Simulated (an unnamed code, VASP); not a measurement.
**SiC: VASP beside the unnamed code**

The input POSCAR:

```
SiC
1.0
    4.3562899640      0.0000000000      0.0000000000
    0.0000000000     -4.3562899640      0.0000000000
    0.0000000000      0.0000000000     -4.3562899640
Si C
4 4
Direct
    0.0000000000      0.0000000000      0.0000000000
    0.5000000000      0.5000000000      0.0000000000
    0.5000000000      0.0000000000      0.5000000000
    0.0000000000      0.5000000000      0.5000000000
    0.7500000000      0.7500000000      0.7959106262
    0.2500000000      0.2500000000      0.7500000000
    0.2500000000      0.7500000000      0.2500000000
    0.7500000000      0.2500000000      0.2500000000
```

File INCAR.step1:

```
ALGO = Normal
EDIFF = 1E-4
ENCUT = 520
GGA = PE
ISMEAR = 0
LASPH = True
LCHARG = False
LREAL = False
LWAVE = True
NBANDS = 26
NELM = 80
PREC = Accurate
SIGMA = 0.05
```

Contents of INCAR.step2:

```
ALGO = Normal
EDIFF = 1E-6
ENCUT = 520
ISIF = 2
ISMEAR = 0
ISTART = 1
LASPH = True
LCHARG = True
LELF = True
LMIXTAU = True
LREAL = False
LVHAR = True
LWAVE = False
METAGGA = R2SCAN
NBANDS = 26
NELM = 80
PREC = Accurate
SIGMA = 0.05
```

The input KPOINTS:

```
k-points
0
Gamma
  6 6 6
```

Input for the unnamed code:

```yaml
crystal:
  lattice:
    - [4.356289964, 0.0, 0.0]
    - [0.0, -4.356289964, 0.0]
    - [0.0, 0.0, -4.356289964]
  atoms:
    - { symbol: Si, position: [0.0, 0.0, 0.0] }
    - { symbol: Si, position: [0.5, 0.5, 0.0] }
    - { symbol: Si, position: [0.5, 0.0, 0.5] }
    - { symbol: Si, position: [0.0, 0.5, 0.5] }
    - { symbol: C, position: [0.75, 0.75, 0.7959106262] }
    - { symbol: C, position: [0.25, 0.25, 0.75] }
    - { symbol: C, position: [0.25, 0.75, 0.25] }
    - { symbol: C, position: [0.75, 0.25, 0.25] }
basis:
  ecutwfc: 500
kpoints:
  mp_grid: { grid: [6, 6, 6] }
hamiltonian:
  xc: r2scan
scf:
  occupations: { method: gaussian, width: 0.05 }
output:
  forces: true
  stress: true
  eigenvalues: true
```

Alike in both runs: task single point; functional r2SCAN; k mesh 6 × 6 × 6; occupations gaussian, width 0.05 eV; no spin polarisation.

|  | VASP | unnamed code |
| --- | --- | --- |
| version | VASP 6.6.1 | unnamed code |
| potentials or method | VASP PAW PBE potentials, release 64 (Si, C) | scalar-relativistic, plane waves, PAW |
| plane-wave cutoff (eV) | 520 | 500 |
| valence electrons in the cell | 32 | 32 |

|  | VASP | unnamed code | unnamed code less VASP |
| --- | --- | --- | --- |
| gap on the k mesh at the Fermi level (eV) | 1.46 | 1.45 | -0.011 |
| least direct gap on the mesh (eV) | 1.46 | 1.45 | -0.011 |
| pressure (GPa) | 1.4 | 1.5 | +0.19 |
| traceless stress, the component that is largest in VASP (GPa) | -3.18 | -3.21 | -0.032 |
| rms of the force components (eV/Å) | 1.099 | 1.101 | +0.0017 |

VASP's potentials were made for PBE, not for r2SCAN. Atom by atom the forces differ by 0.003 eV/Å (rms over components).

Cost of the runs:

- unnamed code: 27 s of wall time on 1 thread of an Intel Xeon Platinum 8259CL (Skylake/Cascade Lake), started by `dft run input.yaml --threads 1 --pin off --max-ram 2560MiB --backend cpu --events-out ev --progress --plain --runs-dir out`.

Each run was timed once on a shared host, so it is rough. A run may also have computed things that aren't shown. The unnamed code was a development build. These times show the scale of the cost.
